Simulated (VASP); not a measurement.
# SrLi2CaP2 (P4/mmm) in VASP: relaxation of cell and atoms with PBE

Aim: the relaxation of cell and atoms of SrLi2CaP2 with PBE.

All numbers are computed with VASP 6.6.1; they aren't measurements. Logs are shortened: lines on timing, memory, paths and dates and some standing lists are left out, and cuts for length are marked.

### 1 The cell of the first run

The structure is tetragonal, space group P4/mmm (No. 123). The conventional cell has a = 4.323 Å, b = 4.323 Å, c = 6.928 Å, α = 90.00°, β = 90.00°, γ = 90.00°. Within 2.9 Å of Li (site symmetry mmm) lie 2 Ca at 2.16 Å and 4 P at 2.66 Å. Within 4.6 Å of Sr (site symmetry 4/mmm) lie 2 Ca at 3.46 Å and 8 P at 3.60 Å and 8 Li at 4.08 Å and 4 Sr at 4.32 Å. Within 2.9 Å of Ca (site symmetry 4/mmm) lie 4 Li at 2.16 Å. Within 3.9 Å of P (site symmetry 4mm) lie 4 Li at 2.66 Å and 2 P at 3.11 to 3.82 Å and 4 Ca at 3.43 Å and 4 Sr at 3.60 Å.

The cell was generated, and may not be a known phase.

### 2 Relaxation of cell and atoms, PBE

File INCAR:

```
  ALGO = Normal
  EDIFF = 1E-6
  EDIFFG = -0.01
  ENCUT = 600
  GGA = PE
  IBRION = 2
  ISIF = 3
  ISMEAR = 0
  LASPH = True
  LCHARG = False
  LREAL = False
  LWAVE = False
  NELM = 60
  NSW = 100
  PREC = Accurate
  SIGMA = 0.1
```

File KPOINTS:

```
k-points
0
Gamma
  10 10 6
```

File POSCAR:

```
SrLi2CaP2
1.0
    4.3226791154      0.0000000000      0.0000000000
    0.0000000000      4.3226791154      0.0000000000
    0.0000000000      0.0000000000      6.9281222336
Li Sr Ca P
2 1 1 2
Direct
    0.0000000000      0.5000000000      0.0000000000
    0.5000000000      0.0000000000      0.0000000000
    0.5000000000      0.5000000000      0.5000000000
    0.5000000000      0.5000000000      0.0000000000
    0.0000000000      0.0000000000      0.2244054978
    0.0000000000      0.0000000000      0.7755945022
```

Potentials or basis: VASP PAW PBE potentials, release 64 (Li_sv, Sr_sv, Ca_sv, P).

Started as:

```bash
$ cat potpaw_PBE.64/Li_sv/POTCAR potpaw_PBE.64/Sr_sv/POTCAR potpaw_PBE.64/Ca_sv/POTCAR potpaw_PBE.64/P/POTCAR > POTCAR
$ mpirun -np 1 vasp_std > vasp.out
```

OUTCAR:

```text
EDIFF = 1E-6
   EDIFFG = -0.01
   ENCUT = 600
   GGA = PE
   IBRION = 2
   ISIF = 3
   ISMEAR = 0
   LASPH = True
   LREAL = False
   NELM = 60
   NSW = 100
   PREC = Accurate

 ion  position               nearest neighbor table
   1  0.000  0.500  0.000-   4 2.16   4 2.16   6 2.66   5 2.66   6 2.66   5 2.66
   2  0.500  0.000  0.000-   4 2.16   4 2.16   6 2.66   5 2.66   5 2.66   6 2.66
   3  0.500  0.500  0.500-   4 3.46   4 3.46   6 3.60   5 3.60   5 3.60   6 3.60   5 3.60   6 3.60
                             5 3.60   6 3.60
   4  0.500  0.500  0.000-   1 2.16   2 2.16   2 2.16   1 2.16   3 3.46   3 3.46
   5  0.000  0.000  0.224-   1 2.66   2 2.66   1 2.66   2 2.66   3 3.60   3 3.60   3 3.60   3 3.60

   6  0.000  0.000  0.776-   1 2.66   2 2.66   1 2.66   2 2.66   3 3.60   3 3.60   3 3.60   3 3.60

  LATTYP: Found a simple tetragonal cell.
 ALAT       =     4.3226791154
 C/A-ratio  =     1.6027380355

  Lattice vectors:

 A1 = (   4.3226791154,   0.0000000000,   0.0000000000)
 A2 = (   0.0000000000,   4.3226791154,   0.0000000000)
 A3 = (   0.0000000000,   0.0000000000,   6.9281222336)

Analysis of symmetry for initial positions (statically):
=====================================================================
 Subroutine PRICEL returns:
 Original cell was already a primitive cell.

 Routine SETGRP: Setting up the symmetry group for a
 simple tetragonal supercell.

 Subroutine GETGRP returns: Found 16 space group operations
 (whereof 16 operations were pure point group operations)
 out of a pool of 16 trial point group operations.

The static configuration has the point symmetry D_4h.

Analysis of symmetry for dynamics (positions and initial velocities):
=====================================================================
 Subroutine PRICEL returns:
 Original cell was already a primitive cell.

 Routine SETGRP: Setting up the symmetry group for a
 simple tetragonal supercell.

 Subroutine GETGRP returns: Found 16 space group operations
 (whereof 16 operations were pure point group operations)
 out of a pool of 16 trial point group operations.

The dynamic configuration has the point symmetry D_4h.

 Subroutine INISYM returns: Found 16 space group operations
 (whereof 16 operations are pure point group operations),
 and found     1 'primitive' translations

----------------------------------------------------------------------------------------

                                     Primitive cell

  volume of cell :     129.4558

  direct lattice vectors                    reciprocal lattice vectors
     4.322679115  0.000000000  0.000000000     0.231338014  0.000000000  0.000000000
     0.000000000  4.322679115  0.000000000     0.000000000  0.231338014  0.000000000
     0.000000000  0.000000000  6.928122234     0.000000000  0.000000000  0.144339255

  length of vectors
     4.322679115  4.322679115  6.928122234     0.231338014  0.231338014  0.144339255

  position of ions in fractional coordinates (direct lattice)
     0.000000000  0.500000000  0.000000000
     0.500000000  0.000000000  0.000000000
     0.500000000  0.500000000  0.500000000
     0.500000000  0.500000000  0.000000000
     0.000000000  0.000000000  0.224405498
     0.000000000  0.000000000  0.775594502

  ion indices of the primitive-cell ions
   primitive index   ion index
                 1           1
                 2           2
                 3           3
                 4           4
                 5           5
                 6           6

----------------------------------------------------------------------------------------

 KPOINTS: k-points

Automatic generation of k-mesh.
 Grid dimensions read from file:
 generate k-points for:   10   10    6

 Generating k-lattice:

  Cartesian coordinates                     Fractional coordinates (reciprocal lattice)
     0.023133801  0.000000000  0.000000000     0.100000000  0.000000000  0.000000000
     0.000000000  0.023133801  0.000000000     0.000000000  0.100000000  0.000000000
     0.000000000  0.000000000  0.024056542     0.000000000  0.000000000  0.166666667

  Length of vectors
     0.023133801  0.023133801  0.024056542

  Shift w.r.t. Gamma in fractional coordinates (k-lattice)
     0.000000000  0.000000000  0.000000000

 Subroutine IBZKPT returns following result:
 ===========================================

 Found     84 irreducible k-points:

 Following reciprocal coordinates:
            Coordinates               Weight
  0.000000  0.000000  0.000000      1.000000
  0.100000  0.000000  0.000000      4.000000
  0.200000  0.000000  0.000000      4.000000
  0.300000  0.000000  0.000000      4.000000
  0.400000  0.000000  0.000000      4.000000
  0.500000  0.000000  0.000000      2.000000
[... 16 lines left out ...]
  0.100000  0.000000  0.166667      8.000000
  0.200000  0.000000  0.166667      8.000000
 [... further k-points ...]
   k-points           NKPTS =     84   k-points in BZ     NKDIM =     84   number of bands    NBANDS=     22
   number of dos      NEDOS =    301   number of ions     NIONS =      6
   total plane-waves  NPLWV =  72576
   dimension x,y,z NGX =    36 NGY =   36 NGZ =   56
   dimension x,y,z NGXF=    72 NGYF=   72 NGZF=  112
   ions per type =               2   1   1   2
   NGX,Y,Z   is equivalent  to a cutoff of  13.85, 13.85, 13.44 a.u.
   NGXF,Y,Z  is equivalent  to a cutoff of  27.69, 27.69, 26.88 a.u.
 SYSTEM =  unknown system
   PREC   = accura    normal or accurate (medium, high low for compatibility)
   ISTART =      0    job   : 0-new  1-cont  2-samecut
   ICHARG =      2    charge: 1-file 2-atom 10-const
   ISPIN  =      1    spin polarized calculation?
   LNONCOLLINEAR =      F non collinear calculations
   LSORBIT =      F    spin-orbit coupling
   LASPH  =      T    aspherical Exc in radial PAW
   ENCUT  =  600.0 eV  44.10 Ry    6.64 a.u.   8.63  8.63 13.84*2*pi/ulx,y,z
   NELM   =     60;   NELMIN=  2; NELMDL= -5     # of ELM steps
   EDIFF  = 0.1E-05   stopping-criterion for ELM
   LREAL  =      F    real-space projection
   EDIFFG = -.1E-01   stopping-criterion for IOM
   NSW    =    100    number of steps for IOM
   IBRION =      2    ionic relax: 0-MD 1-quasi-New 2-CG
   NFREE  =      1    steps in history (QN), initial steepest desc. (CG)
   ISIF   =      3    stress and relaxation
   ISYM   =      2    0-nonsym 1-usesym 2-fastsym
   POTIM  = 0.5000    time-step for ionic-motion
   TEBEG  =    0.0;   TEEND  =   0.0 temperature during run
   PSTRESS=    0.0 pullay stress
   NELECT =      36.0000    total number of electrons
   NUPDOWN=      -1.0000    fix difference up-down
   EMIN   =  10.00;   EMAX   =-10.00  energy-range for DOS
   EFERMI =   0.00;   METHOD = LEGACY
   ISMEAR =     0;   SIGMA  =   0.10  broadening in eV -4-tet -1-fermi 0-gaus
   EFERMI_NEDOS =   21; number of points for ismear=-14 and -15
   IALGO  =     38    algorithm
   IMIX   =      4    mixing-type and parameters
     AMIX     =   0.40;   BMIX     =  1.00
     AMIX_MAG =   1.60;   BMIX_MAG =  1.00
  volume/ion in A,a.u.               =      21.58       145.60
  Fermi-wavevector in a.u.,A,eV,Ry     =   1.068567  2.019299 15.535619  1.141836
  Thomas-Fermi vector in A             =   2.204219
   LORBIT       =      0    0 simple, 1 ext, 2 COOP (PROOUT), +10 PAW based schemes
   GGA     = PE    functional components
   LHFCALC =     F    Hartree Fock is set to
   AEXX    =    0.0000 exact exchange contribution
   IVDW    =     0    specifies the selected vdW correction
   LEPSILON=     F    determine dielectric tensor
   LRPA    =     F    only Hartree local field effects (RPA)
 conjugate gradient relaxation of ions
 non-spin polarized calculation
 Gauss-broadening in eV      SIGMA  =   0.10
  energy-cutoff  :      600.00
  volume of cell :      129.46
 maximum number of plane-waves:      4364
 NGX is ok and might be reduce to    36

--------------------------------------- Ionic step        1  -------------------------------------------

 number of electron      35.9999991 magnetization

 Free energy of the ion-electron system (eV)
  ---------------------------------------------------
  ext. energy  EPLUGINS =         0.00000000
  ---------------------------------------------------
  free energy    TOTEN  =       -17.12355932 eV

  energy without entropy =      -17.11124555  energy(sigma->0) =      -17.11740243

------------------------ aborting loop because EDIFF is reached ----------------------------------------

  FORCE on cell =-STRESS in cart. coord.  units (eV):
  Direction    XX          YY          ZZ          XY          YZ          ZX
  --------------------------------------------------------------------------------------
  -------------------------------------------------------------------------------------
  Total        0.3882389      0.3882389     -0.6834004      0.0000000      0.0000000      0.0000000
  in kB        4.8049408      4.8049408     -8.4579337      0.0000000      0.0000000      0.0000000
  external PRESSURE =       0.3839826 kB  Pullay stress =       0.0000000 kB
[... 101 lines left out ...]
  FREE ENERGIE OF THE ION-ELECTRON SYSTEM (eV)
  ---------------------------------------------------
  free  energy   TOTEN  =       -17.1579770431 eV

  energy  without entropy=      -17.1434362204  energy(sigma->0) =      -17.15070663

[... ionic steps 4 to 9 ...]

--------------------------------------- Ionic step       10  -------------------------------------------

 number of electron      36.0000004 magnetization

------------------------ aborting loop because EDIFF is reached ----------------------------------------

  FORCE on cell =-STRESS in cart. coord.  units (eV):
  Direction    XX          YY          ZZ          XY          YZ          ZX
  --------------------------------------------------------------------------------------
  -------------------------------------------------------------------------------------
  Total        0.0130705      0.0130705     -0.0596541      0.0000000     -0.0000000     -0.0000000
  in kB        0.1592736      0.1592736     -0.7269298      0.0000000     -0.0000000     -0.0000000
  external PRESSURE =      -0.1361275 kB  Pullay stress =       0.0000000 kB
[... 65 lines left out ...]
  energy  without entropy=      -17.1812782012  energy(sigma->0) =      -17.18551680

--------------------------------------- Ionic step       12  -------------------------------------------

 number of electron      36.0000005 magnetization

 Free energy of the ion-electron system (eV)
  ---------------------------------------------------
  ext. energy  EPLUGINS =         0.00000000
  ---------------------------------------------------
  free energy    TOTEN  =       -17.18979342 eV

  energy without entropy =      -17.18132332  energy(sigma->0) =      -17.18555837

 E-fermi :   4.3220     XC(G=0):  -8.9012

 val. band max:        4.3106297998   @ k =   0.5000   0.2000   0.1667
 cond. band min:       4.3307133609   @ k =   0.3000   0.0000   0.1667
 fundamental gap:      0.0200835611
 Fermi energy:         4.3219549950

 k-point     1 :       0.0000    0.0000    0.0000
  band No.  band energies     occupation
      1     -43.9194      2.00000
      2     -43.8921      2.00000
      3     -38.5367      2.00000
      4     -32.4147      2.00000
      5     -19.8220      2.00000
      6     -19.8220      2.00000
[... 574 lines left out ...]
      6     -19.8052      2.00000
[... 14 lines left out ...]
     21       5.2774      0.00000
     22       5.5859      0.00000

 [... further k-points ...]

------------------------ aborting loop because EDIFF is reached ----------------------------------------

  FORCE on cell =-STRESS in cart. coord.  units (eV):
  Direction    XX          YY          ZZ          XY          YZ          ZX
  --------------------------------------------------------------------------------------
  -------------------------------------------------------------------------------------
  Total        0.0072041      0.0072041      0.0002822      0.0000000      0.0000000     -0.0000000
  in kB        0.0878225      0.0878225      0.0034406      0.0000000      0.0000000     -0.0000000
  external PRESSURE =       0.0596952 kB  Pullay stress =       0.0000000 kB
[... 21 lines left out ...]
  FREE ENERGIE OF THE ION-ELECTRON SYSTEM (eV)
  ---------------------------------------------------
  free  energy   TOTEN  =       -17.1897934196 eV

  energy  without entropy=      -17.1813233152  energy(sigma->0) =      -17.18555837

 reached required accuracy - stopping structural energy minimisation
```

Wall time 13 min (1 thread of AMD EPYC 9R45 (Zen 5), shared host); peak memory 0.5 GiB.

What came out:

| Quantity | Value |
| --- | --- |
| Free energy | -17.1898 eV |
| Relaxed volume | 21.90 Å³/atom |
| Relaxed cell | a = 4.446 Å, b = 4.446 Å, c = 6.650 Å, α = 90.00°, β = 90.00°, γ = 90.00° |
| Space group after relaxing (to 0.1 Å) | P4/mmm (No. 123) |
| Energy gained by relaxing | 11.0 meV/atom |
| Ionic steps | 12 |
| Pressure after relaxing | 0.0 GPa |
| Largest force after relaxing | 0.009 eV/Å |
| Band gap on the k mesh | zero (bands 18 and 19 overlap by 1.15 eV) |

Forces in eV/Å, atoms in the order of the input:
```
Li   0.000  0.000  0.000
Li   0.000  0.000  0.000
Sr   0.000  0.000  0.000
Ca   0.000  0.000  0.000
P    0.000  0.000 -0.009
P    0.000  0.000  0.009
```

The path:
```csv
step,energy change (eV),largest force (eV/Å),pressure (GPa),volume (Å³)
1,0.0000,0.0910,0.04,129.46
2,-0.0071,0.0889,0.06,129.55
3,-0.0344,0.1086,0.14,129.79
4,-0.0540,0.1076,0.37,130.10
5,-0.0633,0.0371,0.25,129.98
6,-0.0650,0.0132,0.29,130.03
7,-0.0650,0.0035,0.28,130.02
8,-0.0659,0.0093,-0.07,131.76
9,-0.0661,0.0059,0.03,131.25
10,-0.0662,0.0191,-0.01,131.48
11,-0.0662,0.0150,0.00,131.41
12,-0.0662,0.0088,0.01,131.43
```

Final structure:
```
Li Sr Ca P
1.0
     4.44573    0.00000    0.00000
     0.00000    4.44573    0.00000
     0.00000    0.00000    6.64961
Li Sr Ca P
2 1 1 2
Direct
  0.00000 0.50000 0.00000
  0.50000 0.00000 0.00000
  0.50000 0.50000 0.50000
  0.50000 0.50000 0.00000
  0.00000 0.00000 0.21901
  0.00000 0.00000 0.78099
```

Caveat: the cutoff is under 1.25 times the usual one of these potentials, so pressure, stress and relaxed cells hold a basis-set (Pulay) error.

The gap in the log of VASP goes by the Fermi energy; the results here count the filled bands.